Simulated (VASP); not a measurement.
Sc, 1 atom in the cell. Symmetry: I4/mmm, No. 139, tetragonal system. The conventional cell has a = 3.834 Å, b = 3.834 Å, c = 3.435 Å, α = 90.00°, β = 90.00°, γ = 90.00°. Sc (site symmetry 4/mmm) has 14 Sc at 3.21 to 3.83 Å within 4.2 Å. 

- Program: VASP 6.6.1
- Task: single point
- Functional: r2SCAN
- Potentials or basis: VASP PAW PBE potentials, release 64 (Sc_sv)
- Cutoff: 520 eV
- k mesh: 16 × 16 × 16
- Occupations: gaussian, width 0.1 eV
- Spin: no spin polarisation
- Dipole correction: no
- Further INCAR settings: ALGO = Normal; EDIFF = 1e-06; NBANDS = 12

Potentials or basis: VASP PAW PBE potentials, release 64 (Sc_sv).

Command:

```console
$ cat potpaw_PBE.64/Sc_sv/POTCAR > POTCAR
$ cp INCAR.step1 INCAR
$ mpirun -np 1 vasp_std > vasp.out
$ cp INCAR.step2 INCAR
$ mpirun -np 1 vasp_std > vasp.out
```

Hardware: 1 thread of Intel(R) Xeon(R) Platinum 8259CL CPU @ 2.50GHz (Skylake/Cascade Lake) (shared host).

Task: How long does it take, and how much memory?

Result: Run time: 2.4 min on 1 thread of Intel(R) Xeon(R) Platinum 8259CL CPU @ 2.50GHz (Skylake/Cascade Lake), with other jobs on the host, peak memory 0.23 GiB. Counts: k points 349.
